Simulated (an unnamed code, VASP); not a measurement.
**Two plane-wave programs on Ru**

File INCAR:

```
  ALGO = Normal
  EDIFF = 1E-7
  ENCUT = 520
  GGA = RP
  ISIF = 2
  ISMEAR = -1
  LASPH = True
  LCHARG = False
  LREAL = False
  LWAVE = False
  NBANDS = 36
  NELM = 80
  PREC = Accurate
  SIGMA = 0.1
```

The input KPOINTS:

```
k-points
0
Gamma
  15 15 4
```

File POSCAR:

```
Ru
1.0
    2.6866148664      0.0000000000      0.0000000000
   -1.3433074332      2.3266767244      0.0000000000
    0.0000000000      0.0000000000      8.6248040537
Ru
4
Direct
    0.0000000000      0.0000000000      1.0000000000
    0.0000000000      0.0000000000      0.5000000000
    0.3333333333      0.6666666667      0.2500000000
    0.6666666667      0.3333333333      0.7500000000
```

Input for the unnamed code:

```yaml
crystal:
  lattice:
    - [2.6866148664, 0.0, 0.0]
    - [-1.3433074332, 2.3266767244, 0.0]
    - [0.0, 0.0, 8.6248040537]
  atoms:
    - { symbol: Ru, position: [0.0, 0.0, 1.0] }
    - { symbol: Ru, position: [0.0, 0.0, 0.5] }
    - { symbol: Ru, position: [0.3333333333, 0.6666666667, 0.25] }
    - { symbol: Ru, position: [0.6666666667, 0.3333333333, 0.75] }
hamiltonian:
  xc: rpbe
  pseudopotentials:
    kind: paw
    paw:
      Ru: "pseudopotentials/Ru.paw"
basis:
  ecutwfc: 420
  fft_grid_basis: typed
kpoints:
  mp_grid: { grid: [15, 15, 4], shift: [0, 0, 0] }
magnetization:
  spin_polarized: false
scf:
  occupations: { method: fermi_dirac, width: 0.1 }
  lower_state_search: "off"
output:
  stress: true
```

Alike in both runs: task single point; functional RPBE; k mesh 15 × 15 × 4; occupations fermi-dirac, width 0.1 eV; no spin polarisation.

```csv
,VASP,unnamed code
version,VASP 6.6.1,unnamed code
potentials or method,"VASP PAW PBE potentials, release 64 (Ru_pv)","plane waves (420 eV) with PAW, scalar-relativistic"
plane-wave cutoff (eV),520,420
valence electrons in the cell,56,64
```

|  | VASP | unnamed code | unnamed code less VASP |
| --- | --- | --- | --- |
| pressure (GPa) | 12.8 | 12.9 | +0.06 |
| traceless stress, the component that is largest in VASP (GPa) | 1.13 | 1.12 | -0.002 |

VASP's potentials were made for PBE, not for RPBE. With one functional, cell and mesh, what is left measures potentials, basis and numerics. VASP's potentials hold 56 valence electrons a cell and the unnamed code's 64, so a difference there can come from the potentials and not from the codes.
